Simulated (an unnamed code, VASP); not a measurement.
## NaCl: VASP beside the unnamed code

```xyz
2
Lattice="0.0000 2.8100 2.8100 2.8100 0.0000 2.8100 2.8100 2.8100 0.0000" Properties=species:S:1:pos:R:3 pbc="T T T"
Na    0.0000    0.0000    0.0000
Cl    2.8100    2.8100    2.8100
```

Alike in both runs: task single point; functional PBEsol; k mesh 6 × 6 × 6; no spin polarisation.

|  | VASP | unnamed code |
| --- | --- | --- |
| version | VASP 6.6.1 | unnamed code |
| potentials or method | VASP PAW PBE potentials, release 64 (Na_pv, Cl), cutoff 500 eV | plane waves, PAW |
| occupations | gaussian, width 0.01 eV | fixed |
| valence electrons in the cell | 14 | 16 |

```tsv
	VASP	unnamed code	unnamed code less VASP
gap on the k mesh at the Fermi level (eV)	4.97	4.97	+0.004
```

VASP's potentials were made for PBE, not for PBEsol. VASP's potentials hold 14 valence electrons a cell and the unnamed code's 16, so a difference there can come from the potentials and not from the codes.
